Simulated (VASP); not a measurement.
# TiAl3 (I4/mmm) in VASP: a series of runs

TiAl3 is run at these levels: r2SCAN; tasks: relaxation of shape and atoms at fixed volume.

All numbers are computed with VASP 6.6.1; they aren't measurements. Logs are shortened: lines on timing, memory, paths and dates and some standing lists are left out, and cuts for length are marked.

### Step 1. The cell of the first run

It takes space group I4/mmm (No. 139, tetragonal). The conventional cell has a = 3.785 Å, b = 3.785 Å, c = 8.477 Å, α = 90.00°, β = 90.00°, γ = 90.00°. Within 3.5 Å of Ti (site symmetry 4/mmm) lie 12 Al at 2.68 to 2.84 Å. Al (site symmetry 4/mmm) has 4 Ti at 2.68 Å and 8 Al at 2.84 Å within 3.5 Å. Within 3.5 Å of Al (site symmetry -4m2) lie 8 Al at 2.68 to 2.84 Å and 4 Ti at 2.84 Å.

### Step 2. Relaxation of shape and atoms at fixed volume, r2SCAN (15.18 Å³/atom)

POSCAR reads:

```
TiAl3
1.0
   -1.8926858997      1.8926858997      4.2386604127
    1.8926858997     -1.8926858997      4.2386604127
    1.8926858997      1.8926858997     -4.2386604127
Ti Al
1 3
Direct
    0.0000000000      0.0000000000      0.0000000000
    0.5000000000      0.5000000000      0.0000000000
    0.7500000000      0.2500000000      0.5000000000
    0.2500000000      0.7500000000      0.5000000000
```

INCAR.step1 reads:

```
SYSTEM = TiAl3
  PREC = Accurate
  ENCUT = 550
  ISMEAR = 0
  SIGMA = 0.1
  LREAL = .False.
  LASPH = .True.
  NELM = 120
  GGA = PE
  ALGO = Normal
  EDIFF = 1E-5
  LWAVE = .True.
  LCHARG = .False.
  GGA_COMPAT = .False.
  IBRION = 2
  ISIF = 3
  EDIFFG = -0.005
  NELMIN = 4
  NSW = 100
  KPAR = 4
```

INCAR.step2 reads:

```
SYSTEM = TiAl3
  PREC = Accurate
  ENCUT = 550
  EDIFF = 1E-7
  ISMEAR = 0
  SIGMA = 0.1
  LREAL = .False.
  LASPH = .True.
  NELM = 120
  ALGO = Normal
  ISIF = 4
  LWAVE = .False.
  LCHARG = .False.
  METAGGA = R2SCAN
  LMIXTAU = .True.
  IBRION = 2
  NSW = 50
  EDIFFG = -0.01
  ISTART = 1
  GGA_COMPAT = .False.
  NELMIN = 4
  KPAR = 4
```

KPOINTS reads:

```
regular mesh
0
Gamma
  16 16 16
  0 0 0
```

Potentials or basis: VASP PAW PBE potentials, release 64 (Ti_sv, Al).

The run is started by

```console
$ cat potpaw_PBE.64/Ti_sv/POTCAR potpaw_PBE.64/Al/POTCAR > POTCAR
$ cp INCAR.step1 INCAR
$ mpirun -np 4 vasp_std > vasp.out
$ cp INCAR.step2 INCAR
$ mpirun -np 4 vasp_std > vasp.out
```

OUTCAR:

```text
SYSTEM = TiAl3
   PREC = Accurate
   ENCUT = 550
   EDIFF = 1E-7
   ISMEAR = 0
   LREAL = .False.
   LASPH = .True.
   NELM = 120
   ISIF = 4
   METAGGA = R2SCAN
   IBRION = 2
   NSW = 50
   EDIFFG = -0.01
   ISTART = 1
   NELMIN = 4

 ion  position               nearest neighbor table
   1  0.000  0.000  0.000-   2 2.68   2 2.68   2 2.68   2 2.68   4 2.84   3 2.84   4 2.84   4 2.84
                             3 2.84   3 2.84   4 2.84   3 2.84
   2  0.500  0.500  0.000-   1 2.68   1 2.68   1 2.68   1 2.68   4 2.84   3 2.84   4 2.84   3 2.84
                             4 2.84   4 2.84   3 2.84   3 2.84
   3  0.750  0.250  0.500-   4 2.68   4 2.68   4 2.68   4 2.68   2 2.84   1 2.84   2 2.84   1 2.84
                             2 2.84   2 2.84   1 2.84   1 2.84
   4  0.250  0.750  0.500-   3 2.68   3 2.68   3 2.68   3 2.68   2 2.84   1 2.84   2 2.84   2 2.84
                             1 2.84   1 2.84   2 2.84   1 2.84

  LATTYP: Found a body centered tetragonal cell.
 ALAT       =     3.7853717994
 C/A-ratio  =     2.2394948963

  Lattice vectors:

 A1 = (  -1.8926858997,   1.8926858997,   4.2386604127)
 A2 = (   1.8926858997,  -1.8926858997,   4.2386604127)
 A3 = (   1.8926858997,   1.8926858997,  -4.2386604127)

Analysis of symmetry for initial positions (statically):
=====================================================================
 Subroutine PRICEL returns:
 Original cell was already a primitive cell.

 Routine SETGRP: Setting up the symmetry group for a
 body centered tetragonal supercell.

 Subroutine GETGRP returns: Found 16 space group operations
 (whereof 16 operations were pure point group operations)
 out of a pool of 16 trial point group operations.

The static configuration has the point symmetry D_4h.

Analysis of symmetry for dynamics (positions and initial velocities):
=====================================================================
 Subroutine PRICEL returns:
 Original cell was already a primitive cell.

 Routine SETGRP: Setting up the symmetry group for a
 body centered tetragonal supercell.

 Subroutine GETGRP returns: Found 16 space group operations
 (whereof 16 operations were pure point group operations)
 out of a pool of 16 trial point group operations.

The dynamic configuration has the point symmetry D_4h.

 Subroutine INISYM returns: Found 16 space group operations
 (whereof 16 operations are pure point group operations),
 and found     1 'primitive' translations

----------------------------------------------------------------------------------------
[... 113 lines left out ...]
   EFERMI_NEDOS =   21; number of points for ismear=-14 and -15
   IALGO  =     38    algorithm
   IMIX   =      4    mixing-type and parameters
     AMIX     =   0.40;   BMIX     =  1.00
     AMIX_MAG =   1.60;   BMIX_MAG =  1.00
  volume/ion in A,a.u.               =      15.18       102.47
  Fermi-wavevector in a.u.,A,eV,Ry     =   1.149034  2.171358 17.963473  1.320278
  Thomas-Fermi vector in A             =   2.285705
   LORBIT       =      0    0 simple, 1 ext, 2 COOP (PROOUT), +10 PAW based schemes
   METAGGA = R2SCAN    functional components
   LHFCALC =     F    Hartree Fock is set to
   AEXX    =    0.0000 exact exchange contribution
   IVDW    =     0    specifies the selected vdW correction
   LEPSILON=     F    determine dielectric tensor
   LRPA    =     F    only Hartree local field effects (RPA)
 conjugate gradient relaxation of ions
 non-spin polarized calculation
 Gauss-broadening in eV      SIGMA  =   0.10
  energy-cutoff  :      550.00
  volume of cell :       60.74
 maximum number of plane-waves:      1800
   NGX = 19   NGY = 19   NGZ = 19

 number of electron      21.0000000 magnetization

 Free energy of the ion-electron system (eV)
  ---------------------------------------------------
  ext. energy  EPLUGINS =         0.00000000
  ---------------------------------------------------
  free energy    TOTEN  =       -34.89050716 eV

  energy without entropy =      -34.88252198  energy(sigma->0) =      -34.88651457

 E-fermi :   8.6688     XC(G=0): -11.6824

 val. band max:        8.6664569638   @ k =  -0.1875   0.2500   0.1875
 cond. band min:       8.6718670453   @ k =  -0.3750  -0.4375   0.3750
 fundamental gap:      0.0054100815
 Fermi energy:         8.6688073507

 k-point     1 :       0.0000    0.0000    0.0000
  band No.  band energies     occupation
      1     -50.0498      2.00000
      2     -25.3311      2.00000
      3     -25.3311      2.00000
      4     -25.2593      2.00000
      5      -2.2438      2.00000
      6       5.6642      2.00000
      7       5.7273      2.00000
      8       7.1364      2.00000
      9       7.3150      2.00000
     10       7.3150      2.00000
     11       9.5540      0.00000
     12      10.4845      0.00000
     13      10.4845      0.00000
     14      10.8492      0.00000
[... 377 lines left out ...]
      1     -50.0497      2.00000
      2     -25.3325      2.00000
      3     -25.3322      2.00000
      4     -25.2591      2.00000
      5      -2.1556      2.00000
      6       5.6766      2.00000
      7       5.7383      2.00000
      8       7.0281      2.00000
      9       7.0657      2.00000
     10       7.2939      2.00000
     11       9.1315      0.00000
     12      10.6043      0.00000
     13      10.6535      0.00000
     14      10.7695      0.00000

 [... further k-points ...]

------------------------ aborting loop because EDIFF is reached ----------------------------------------

  FORCE on cell =-STRESS in cart. coord.  units (eV):
  Direction    XX          YY          ZZ          XY          YZ          ZX
  --------------------------------------------------------------------------------------
  -------------------------------------------------------------------------------------
  Total        1.3819494      1.3819494      1.3296992      0.0000000     -0.0000000      0.0000000
  in kB       36.4549915     36.4549915     35.0766630      0.0000000     -0.0000000      0.0000000
  external PRESSURE =      35.9955486 kB  Pullay stress =       0.0000000 kB

 VOLUME and BASIS-vectors are now :
 -----------------------------------------------------------------------------
  energy-cutoff  :      550.00
  volume of cell :       60.74
      direct lattice vectors                 reciprocal lattice vectors
    -1.892685900  1.892685900  4.238660413     0.000000000  0.264174843  0.117961797
     1.892685900 -1.892685900  4.238660413     0.264174843  0.000000000  0.117961797
     1.892685900  1.892685900 -4.238660413     0.264174843  0.264174843  0.000000000

 POSITION                                       TOTAL-FORCE (eV/Angst)
 -----------------------------------------------------------------------------------
      0.00000      0.00000      0.00000        -0.000000     -0.000000      0.000000
      0.00000      0.00000      4.23866        -0.000000     -0.000000      0.000000
      0.00000      1.89269      2.11933         0.000000      0.000000      0.000000
      1.89269      0.00000      2.11933        -0.000000     -0.000000     -0.000000
 -----------------------------------------------------------------------------------
    total drift:                               -0.000000     -0.000000     -0.000000

  FREE ENERGIE OF THE ION-ELECTRON SYSTEM (eV)
  ---------------------------------------------------
  free  energy   TOTEN  =       -34.8905071583 eV

  energy  without entropy=      -34.8825219820  energy(sigma->0) =      -34.88651457

 reached required accuracy - stopping structural energy minimisation
```

OSZICAR.step1:

```text
N       E                     dE             d eps       ncg     rms          rms(c)
DAV:   1     0.125042852222E+03    0.12504E+03   -0.97709E+03  9772   0.145E+03
DAV:   2    -0.112796188152E+02   -0.13632E+03   -0.13469E+03  9874   0.354E+02
DAV:   3    -0.223335698128E+02   -0.11054E+02   -0.10713E+02 17068   0.833E+01
[... 52 lines left out ...]
       N       E                     dE             d eps       ncg     rms          rms(c)
DAV:   1    -0.206655782016E+02   -0.50325E-03   -0.98383E-03 14812   0.135E+00    0.197E-01
DAV:   2    -0.206654106975E+02    0.16750E-03   -0.10116E-02 14742   0.877E-01    0.113E-01
DAV:   3    -0.206650764523E+02    0.33425E-03   -0.27326E-03 13766   0.400E-01    0.244E-02
DAV:   4    -0.206650724456E+02    0.40066E-05   -0.86668E-05 14372   0.849E-02
   7 F= -.20665072E+02 E0= -.20660700E+02  d E =0.231562E-05
```

Run time: 6.7 min. Hardware: 4 MPI ranks of Intel Xeon 6975P-C (Granite Rapids), shared host; peak memory 0.52 GiB.

What came out:

```
Free energy             : -34.8905 eV
Pressure after relaxing : 3.6 GPa
Band gap on the k mesh  : zero (an odd number of electrons rules out a gap without spin polarisation)
```

Final structure:
```
Ti Al
1.0
    -1.89269    1.89269    4.23866
     1.89269   -1.89269    4.23866
     1.89269    1.89269   -4.23866
Ti Al
1 3
Direct
  0.00000 0.00000 0.00000
  0.50000 0.50000 0.00000
  0.75000 0.25000 0.50000
  0.25000 0.75000 0.50000
```

Levels at points of the mesh, in eV from the Fermi level:
```
           k point  band 8  band 9  band 10  band 11  band 12  band 13  band 14
(0.00, 0.00, 0.00)   -1.53   -1.35    -1.35     0.89     1.82     1.82     2.18
(0.50, 0.00, 0.00)   -3.15   -1.19    -0.29     0.58     2.14     2.20     3.01
(0.50, 0.50, 0.00)   -4.21   -3.05    -2.37    -1.10     2.03     2.32     2.82
(0.50, 0.50, 0.50)   -1.05   -1.05    -0.30     0.79     0.79     1.02     3.27
```

Caveat: the PAW data sets were made with another functional, which shifts forces and pressure a little.

### Step 3. Relaxation of shape and atoms at fixed volume, r2SCAN (14.24 Å³/atom)

This run uses another cell than the first one, of 14.24 Å³/atom.

POSCAR reads:

```
TiAl3
1.0
   -1.8535383820      1.8535383820      4.1462187189
    1.8535383820     -1.8535383820      4.1462187189
    1.8535383820      1.8535383820     -4.1462187189
Ti Al
1 3
Direct
    0.0000000000      0.0000000000      0.0000000000
    0.5000000000      0.5000000000      0.0000000000
    0.7500000000      0.2500000000      0.5000000000
    0.2500000000      0.7500000000      0.5000000000
```

INCAR.step1 reads:

```
SYSTEM = TiAl3
PREC = Accurate
ENCUT = 550
ISMEAR = 0
SIGMA = 0.1
LREAL = .False.
LASPH = .True.
NELM = 120
GGA = PE
ALGO = Normal
EDIFF = 1E-5
LWAVE = .True.
LCHARG = .False.
GGA_COMPAT = .False.
IBRION = 2
ISIF = 3
EDIFFG = -0.005
NELMIN = 4
NSW = 100
KPAR = 4
```

INCAR.step2 reads:

```
SYSTEM = TiAl3
PREC = Accurate
ENCUT = 550
EDIFF = 1E-7
ISMEAR = 0
SIGMA = 0.1
LREAL = .False.
LASPH = .True.
NELM = 120
ALGO = Normal
ISIF = 4
LWAVE = .False.
LCHARG = .False.
METAGGA = R2SCAN
LMIXTAU = .True.
IBRION = 2
NSW = 50
EDIFFG = -0.01
ISTART = 1
GGA_COMPAT = .False.
NELMIN = 4
KPAR = 4
```

KPOINTS is that of step 2.

Potentials or basis: VASP PAW PBE potentials, release 64 (Ti_sv, Al).

The run is started by

```console
$ cat potpaw_PBE.64/Ti_sv/POTCAR potpaw_PBE.64/Al/POTCAR > POTCAR
$ cp INCAR.step1 INCAR
$ mpirun -np 4 vasp_std > vasp.out
$ cp INCAR.step2 INCAR
$ mpirun -np 4 vasp_std > vasp.out
```

Wall time 36 min (4 MPI ranks of Oxide Virtual Turin-like, shared host); peak memory 0.48 GiB.

Results (log left out):

| Item | Value |
| --- | --- |
| Free energy | -34.7011 eV |
| Energy gained by relaxing | 0.0 meV/atom |
| Ionic steps | 2 |
| Pressure after relaxing | 13.0 GPa |
| Band gap on the k mesh | zero (an odd number of electrons rules out a gap without spin polarisation) |

Final structure:
```cif
data_structure
_symmetry_space_group_name_H-M 'P 1'
_symmetry_Int_Tables_number 1
_cell_length_a 4.9039
_cell_length_b 4.9039
_cell_length_c 4.9039
_cell_angle_alpha 135.572
_cell_angle_beta 135.572
_cell_angle_gamma 64.643
_cell_volume 56.98
loop_
_atom_site_label
_atom_site_type_symbol
_atom_site_fract_x
_atom_site_fract_y
_atom_site_fract_z
_atom_site_occupancy
Ti1 Ti 0.00000 0.00000 0.00000 1
Al1 Al 0.50000 0.50000 0.00000 1
Al2 Al 0.75000 0.25000 0.50000 1
Al3 Al 0.25000 0.75000 0.50000 1
```

Levels at points of the mesh, in eV from the Fermi level:
```
           k point  band 7  band 8  band 9  band 10  band 11  band 12  band 13  band 14
(0.00, 0.00, 0.00)   -3.01   -1.68   -1.43    -1.43     0.94     1.96     1.96     2.19
(0.50, 0.00, 0.00)   -4.13   -3.13   -1.24    -0.32     0.61     2.31     2.32     3.23
(0.50, 0.50, 0.00)   -4.72   -4.38   -3.10    -2.40    -1.17     2.21     2.51     2.96
(0.50, 0.50, 0.50)   -2.24   -1.02   -1.02    -0.34     0.82     0.82     1.10     3.39
```

Caveat: the PAW data sets were made with another functional, which shifts forces and pressure a little.
